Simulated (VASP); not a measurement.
# Si2Mo (I4/mmm) in VASP: a series of runs

Runs on Si2Mo. Level: PBEsol. Tasks: single point.

Everything below comes from runs of VASP 6.6.1. Logs are shortened: lines on timing, memory, paths and dates and some standing lists are left out, and cuts for length are marked.

## Step 1: The cell of the first run

The structure is tetragonal, space group I4/mmm (No. 139). The conventional cell has a = 3.090 Å, b = 3.090 Å, c = 7.590 Å, α = 90.00°, β = 90.00°, γ = 90.00°. Within 3.3 Å of Si (site symmetry 4mm) lie 9 Si at 2.52 to 3.09 Å and 5 Mo at 2.53 Å. Mo (site symmetry 4/mmm) has 10 Si at 2.53 Å and 4 Mo at 3.09 Å within 3.3 Å.

## Step 2: Single point, PBEsol

Contents of INCAR:

```
ALGO = Normal ; EDIFF = 1E-6
ENCUT = 520 ; GGA = PS
ISIF = 2 ; ISMEAR = -1
LASPH = T ; LCHARG = T
LELF = T ; LREAL = F
LVHAR = T ; LWAVE = F
NBANDS = 18 ; NELM = 80
PREC = Accurate ; SIGMA = 0.1
```

Contents of KPOINTS:

```
k-points
0
Gamma
  15 15 15
```

Contents of POSCAR:

```
Si2Mo
1.0
   -1.5447830154      1.5447830154      3.7948560262
    1.5447830154     -1.5447830154      3.7948560262
    1.5447830154      1.5447830154     -3.7948560262
Si Mo
2 1
Direct
    0.3330000000      0.3330000000      0.0000000000
    0.6670000000      0.6670000000      0.0000000000
    0.0000000000      0.0000000000      0.0000000000
```

Potentials or basis: VASP PAW PBE potentials, release 64 (Si, Mo_sv).

Command:

```console
cat potpaw_PBE.64/Si/POTCAR potpaw_PBE.64/Mo_sv/POTCAR > POTCAR
mpirun -np 1 vasp_std > vasp.out
```

OUTCAR:

```text
EDIFF = 1E-6
   ENCUT = 520
   GGA = PS
   ISIF = 2
   ISMEAR = -1
   LASPH = T
   LREAL = F
   NELM = 80
   PREC = Accurate

 ion  position               nearest neighbor table
   1  0.333  0.333  0.000-   2 2.52   2 2.52   2 2.52   2 2.52   3 2.53   3 2.53   3 2.53   3 2.53
                             3 2.53   2 2.53
   2  0.667  0.667  0.000-   1 2.52   1 2.52   1 2.52   1 2.52   3 2.53   3 2.53   3 2.53   3 2.53
                             3 2.53   1 2.53
   3  0.000  0.000  0.000-   2 2.53   2 2.53   1 2.53   1 2.53   2 2.53   2 2.53   1 2.53   1 2.53
                             1 2.53   2 2.53

  LATTYP: Found a body centered tetragonal cell.
 ALAT       =     3.0895660308
 C/A-ratio  =     2.4565625000

  Lattice vectors:

 A1 = (  -1.5447830154,   1.5447830154,   3.7948560262)
 A2 = (   1.5447830154,  -1.5447830154,   3.7948560262)
 A3 = (   1.5447830154,   1.5447830154,  -3.7948560262)

Analysis of symmetry for initial positions (statically):
=====================================================================
 Subroutine PRICEL returns:
 Original cell was already a primitive cell.

 Routine SETGRP: Setting up the symmetry group for a
 body centered tetragonal supercell.

 Subroutine GETGRP returns: Found 16 space group operations
 (whereof 16 operations were pure point group operations)
 out of a pool of 16 trial point group operations.

The static configuration has the point symmetry D_4h.

Analysis of symmetry for dynamics (positions and initial velocities):
=====================================================================
 Subroutine PRICEL returns:
 Original cell was already a primitive cell.

 Routine SETGRP: Setting up the symmetry group for a
 body centered tetragonal supercell.

 Subroutine GETGRP returns: Found 16 space group operations
 (whereof 16 operations were pure point group operations)
 out of a pool of 16 trial point group operations.

The dynamic configuration has the point symmetry D_4h.

 Subroutine INISYM returns: Found 16 space group operations
 (whereof 16 operations are pure point group operations),
 and found     1 'primitive' translations

----------------------------------------------------------------------------------------

                                     Primitive cell

  volume of cell :      36.2235

  direct lattice vectors                    reciprocal lattice vectors
    -1.544783015  1.544783015  3.794856026     0.000000000  0.323670053  0.131757304
     1.544783015 -1.544783015  3.794856026     0.323670053  0.000000000  0.131757304
     1.544783015  1.544783015 -3.794856026     0.323670053  0.323670053  0.000000000

  length of vectors
     4.378771676  4.378771676  4.378771676     0.349459998  0.349459998  0.457738578

  position of ions in fractional coordinates (direct lattice)
     0.333000000  0.333000000  0.000000000
     0.667000000  0.667000000  0.000000000
     0.000000000  0.000000000  0.000000000

  ion indices of the primitive-cell ions
   primitive index   ion index
                 1           1
                 2           2
                 3           3

----------------------------------------------------------------------------------------

 KPOINTS: k-points

Automatic generation of k-mesh.
 Grid dimensions read from file:
 generate k-points for:   15   15   15

 Generating k-lattice:

  Cartesian coordinates                     Fractional coordinates (reciprocal lattice)
     0.000000000  0.021578004  0.008783820     0.066666667 -0.000000000  0.000000000
     0.021578004  0.000000000  0.008783820    -0.000000000  0.066666667  0.000000000
     0.021578004  0.021578004  0.000000000     0.000000000  0.000000000  0.066666667

  Length of vectors
     0.023297333  0.023297333  0.030515905

  Shift w.r.t. Gamma in fractional coordinates (k-lattice)
     0.000000000  0.000000000  0.000000000

 Subroutine IBZKPT returns following result:
 ===========================================

 Found    288 irreducible k-points:

 Following reciprocal coordinates:
            Coordinates               Weight
  0.000000  0.000000  0.000000      1.000000
  0.066667  0.000000  0.000000      8.000000
  0.133333  0.000000  0.000000      8.000000
  0.200000  0.000000  0.000000      8.000000
  0.266667  0.000000  0.000000      8.000000
  0.333333  0.000000 -0.000000      8.000000
[... 16 lines left out ...]
  0.133333  0.133333 -0.000000      8.000000
  0.200000  0.133333 -0.000000     16.000000
 [... further k-points ...]
   k-points           NKPTS =    288   k-points in BZ     NKDIM =    288   number of bands    NBANDS=     18
   number of dos      NEDOS =    301   number of ions     NIONS =      3
   total plane-waves  NPLWV =  46656
   dimension x,y,z NGX =    36 NGY =   36 NGZ =   36
   dimension x,y,z NGXF=    72 NGYF=   72 NGZF=   72
   ions per type =               2   1
   NGX,Y,Z   is equivalent  to a cutoff of  13.67, 13.67, 13.67 a.u.
   NGXF,Y,Z  is equivalent  to a cutoff of  27.34, 27.34, 27.34 a.u.
 SYSTEM =  unknown system
   PREC   = accura    normal or accurate (medium, high low for compatibility)
   ISTART =      0    job   : 0-new  1-cont  2-samecut
   ICHARG =      2    charge: 1-file 2-atom 10-const
   ISPIN  =      1    spin polarized calculation?
   LNONCOLLINEAR =      F non collinear calculations
   LSORBIT =      F    spin-orbit coupling
   LASPH  =      T    aspherical Exc in radial PAW
   ENCUT  =  520.0 eV  38.22 Ry    6.18 a.u.   8.14  8.14  8.14*2*pi/ulx,y,z
   NELM   =     80;   NELMIN=  2; NELMDL= -5     # of ELM steps
   EDIFF  = 0.1E-05   stopping-criterion for ELM
   LREAL  =      F    real-space projection
   EDIFFG = 0.1E-04   stopping-criterion for IOM
   NSW    =      0    number of steps for IOM
   IBRION =     -1    ionic relax: 0-MD 1-quasi-New 2-CG
   NFREE  =      0    steps in history (QN), initial steepest desc. (CG)
   ISIF   =      2    stress and relaxation
   ISYM   =      2    0-nonsym 1-usesym 2-fastsym
   POTIM  = 0.5000    time-step for ionic-motion
   TEBEG  =    0.0;   TEEND  =   0.0 temperature during run
   PSTRESS=    0.0 pullay stress
   NELECT =      22.0000    total number of electrons
   NUPDOWN=      -1.0000    fix difference up-down
   EMIN   =  10.00;   EMAX   =-10.00  energy-range for DOS
   EFERMI =   0.00;   METHOD = LEGACY
   ISMEAR =    -1;   SIGMA  =   0.10  broadening in eV -4-tet -1-fermi 0-gaus
   EFERMI_NEDOS =   21; number of points for ismear=-14 and -15
   IALGO  =     38    algorithm
   IMIX   =      4    mixing-type and parameters
     AMIX     =   0.40;   BMIX     =  1.00
     AMIX_MAG =   1.60;   BMIX_MAG =  1.00
  volume/ion in A,a.u.               =      12.07        81.48
  Fermi-wavevector in a.u.,A,eV,Ry     =   1.386391  2.619899 26.151475  1.922079
  Thomas-Fermi vector in A             =   2.510711
   LORBIT       =      0    0 simple, 1 ext, 2 COOP (PROOUT), +10 PAW based schemes
   GGA     = PS    functional components
   LHFCALC =     F    Hartree Fock is set to
   AEXX    =    0.0000 exact exchange contribution
   IVDW    =     0    specifies the selected vdW correction
   LEPSILON=     F    determine dielectric tensor
   LRPA    =     F    only Hartree local field effects (RPA)
 non-spin polarized calculation
  energy-cutoff  :      520.00
  volume of cell :       36.22
 maximum number of plane-waves:       990
 NGX is ok and might be reduce to    36

 number of electron      22.0000001 magnetization

 Free energy of the ion-electron system (eV)
  ---------------------------------------------------
  ext. energy  EPLUGINS =         0.00000000
  ---------------------------------------------------
  free energy    TOTEN  =       -24.81137320 eV

  energy without entropy =      -24.80266674  energy(sigma->0) =      -24.80701997

 E-fermi :  13.8067     XC(G=0): -13.0166

 val. band max:       13.7940737148   @ k =  -0.4000   0.4000   0.4000
 cond. band min:      13.8306873377   @ k =  -0.4000  -0.4667   0.3333
 fundamental gap:      0.0366136229
 Fermi energy:        13.8067199797

 k-point     1 :       0.0000    0.0000    0.0000
  band No.  band energies     occupation
      1     -46.6756      2.00000
      2     -20.9589      2.00000
      3     -20.7866      2.00000
      4     -20.7866      2.00000
      5      -0.4616      2.00000
      6       6.7882      2.00000
[... 10 lines left out ...]
     17      19.5316      0.00000
     18      19.5316      0.00000

 k-point     2 :       0.0667    0.0000    0.0000
  band No.  band energies     occupation
      1     -46.6743      2.00000
      2     -20.9576      2.00000
      3     -20.8039      2.00000
      4     -20.7851      2.00000
      5      -0.3722      2.00000
      6       6.8134      2.00000
[... 10 lines left out ...]
     17      19.5921      0.00000
     18      20.0303      0.00000

 k-point     3 :       0.1333    0.0000    0.0000
  band No.  band energies     occupation
      1     -46.6705      2.00000
      2     -20.9541      2.00000
      3     -20.8522      2.00000
      4     -20.7805      2.00000
      5      -0.1078      2.00000
      6       6.8648      2.00000
[... 10 lines left out ...]
     17      19.9722      0.00000
     18      21.0499      0.00000

 k-point     4 :       0.2000    0.0000    0.0000
  band No.  band energies     occupation
      1     -46.6649      2.00000
      2     -20.9493      2.00000
      3     -20.9224      2.00000
      4     -20.7739      2.00000
      5       0.3211      2.00000
      6       6.8380      2.00000
[... 375 lines left out ...]
      4     -20.8008      2.00000
      5      -0.3098      2.00000
      6       6.9286      2.00000
[... 10 lines left out ...]
     17      19.7173      0.00000
     18      20.2151      0.00000

 k-point    23 :       0.1333    0.1333   -0.0000
  band No.  band energies     occupation
      1     -46.6653      2.00000
      2     -20.9521      2.00000
      3     -20.8499      2.00000
      4     -20.8410      2.00000
      5       0.3316      2.00000
      6       6.5714      2.00000
[... 10 lines left out ...]
     17      21.0489      0.00000
     18      21.1598      0.00000

 k-point    24 :       0.2000    0.1333   -0.0000
  band No.  band energies     occupation
      1     -46.6598      2.00000
      2     -20.9479      2.00000
      3     -20.9150      2.00000
      4     -20.8376      2.00000
      5       0.7860      2.00000
      6       6.4311      2.00000
[... 10 lines left out ...]
     17      20.8978      0.00000
     18      22.2816      0.00000

 [... further k-points ...]

------------------------ aborting loop because EDIFF is reached ----------------------------------------

  FORCE on cell =-STRESS in cart. coord.  units (eV):
  Direction    XX          YY          ZZ          XY          YZ          ZX
  --------------------------------------------------------------------------------------
  -------------------------------------------------------------------------------------
  Total        5.6310898      5.6310898      6.2257387      0.0000000     -0.0000000      0.0000000
  in kB      249.0650399    249.0650399    275.3665637      0.0000000     -0.0000000      0.0000000
  external PRESSURE =     257.8322145 kB  Pullay stress =       0.0000000 kB

 VOLUME and BASIS-vectors are now :
 -----------------------------------------------------------------------------
  energy-cutoff  :      520.00
  volume of cell :       36.22
      direct lattice vectors                 reciprocal lattice vectors
    -1.544783015  1.544783015  3.794856026     0.000000000  0.323670053  0.131757304
     1.544783015 -1.544783015  3.794856026     0.323670053  0.000000000  0.131757304
     1.544783015  1.544783015 -3.794856026     0.323670053  0.323670053  0.000000000

 POSITION                                       TOTAL-FORCE (eV/Angst)
 -----------------------------------------------------------------------------------
      0.00000      0.00000      2.52737         0.000000      0.000000      0.145464
      0.00000      0.00000      5.06234         0.000000      0.000000     -0.145464
      0.00000      0.00000      0.00000        -0.000000     -0.000000      0.000000
 -----------------------------------------------------------------------------------
    total drift:                                0.000000      0.000000     -0.000000

  FREE ENERGIE OF THE ION-ELECTRON SYSTEM (eV)
  ---------------------------------------------------
  free  energy   TOTEN  =       -24.8113731954 eV

  energy  without entropy=      -24.8026667444  energy(sigma->0) =      -24.80701997
```

It took 2.9 min on 1 thread of AMD EPYC 9R45 (Zen 5), shared host; peak memory 0.3 GiB.

Results:

* Free energy: -24.8114 eV
* Pressure: 25.8 GPa
* Largest force: 0.145 eV/Å
* Band gap on the k mesh: zero (bands 11 and 12 overlap by 1.07 eV)

Forces in eV/Å, atoms in the order of the input:
```
Si   0.000  0.000  0.145
Si   0.000  0.000 -0.145
Mo   0.000  0.000  0.000
```

Caveat: the cell stands under pressure; the PAW data sets were made with another functional, which shifts forces and pressure a little.

## Step 3: Single point, PBEsol

This run uses another cell than the first one, of 12.41 Å³/atom.

Contents of INCAR:

```
  PREC = Accurate
  ENCUT = 520
  EDIFF = 1E-7
  ISMEAR = -1
  SIGMA = 0.1
  LREAL = F
  LASPH = T
  NELM = 80
  ALGO = Normal
  ISIF = 2
  LWAVE = F
  LCHARG = F
  GGA = PS
  NBANDS = 18
```

Contents of KPOINTS:

```
Automatic mesh
0
Gamma
  15 15 15
```

Contents of POSCAR:

```
Si2Mo
1.0
   -1.5589561283      1.5589561283      3.8296731639
    1.5589561283     -1.5589561283      3.8296731639
    1.5589561283      1.5589561283     -3.8296731639
Si Mo
2 1
Direct
    0.3330000000      0.3330000000      0.0000000000
    0.6670000000      0.6670000000      0.0000000000
    0.0000000000      0.0000000000      0.0000000000
```

Potentials or basis: VASP PAW PBE potentials, release 64 (Si, Mo_sv).

Command:

```console
cat potpaw_PBE.64/Si/POTCAR potpaw_PBE.64/Mo_sv/POTCAR > POTCAR
mpirun -np 1 vasp_std > vasp.out
```

Wall time 2.8 min (1 thread of AMD EPYC 9R45 (Zen 5), shared host); peak memory 0.3 GiB.

It converged, with:

```yaml
Free_energy: -24.9465 eV
Pressure: 17.3 GPa
Largest_force: 0.195 eV/Å
Band_gap_on_the_k_mesh: zero (bands 11 and 12 overlap by 1.05 eV)
```

Forces on the atoms (eV/Å):
```
Si   0.000  0.000  0.195
Si   0.000  0.000 -0.195
Mo   0.000  0.000  0.000
```

Stress tensor (GPa, compression positive):
```
16.82  0.00  0.00
 0.00 16.82  0.00
 0.00  0.00 18.27
```

Levels at points of the mesh, in eV from the Fermi level:
| k point | band 8 | band 9 | band 10 | band 11 | band 12 | band 13 | band 14 | band 15 |
| --- | --- | --- | --- | --- | --- | --- | --- | --- |
| (0.00, 0.00, 0.00) | -3.32 | -2.86 | -2.86 | 0.47 | 2.81 | 3.62 | 3.90 | 3.90 |

Caveat: the cell stands under pressure; the PAW data sets were made with another functional, which shifts forces and pressure a little.

[end of part 1 of 2]

The gap in the log of VASP goes by the Fermi energy; the results here count the filled bands.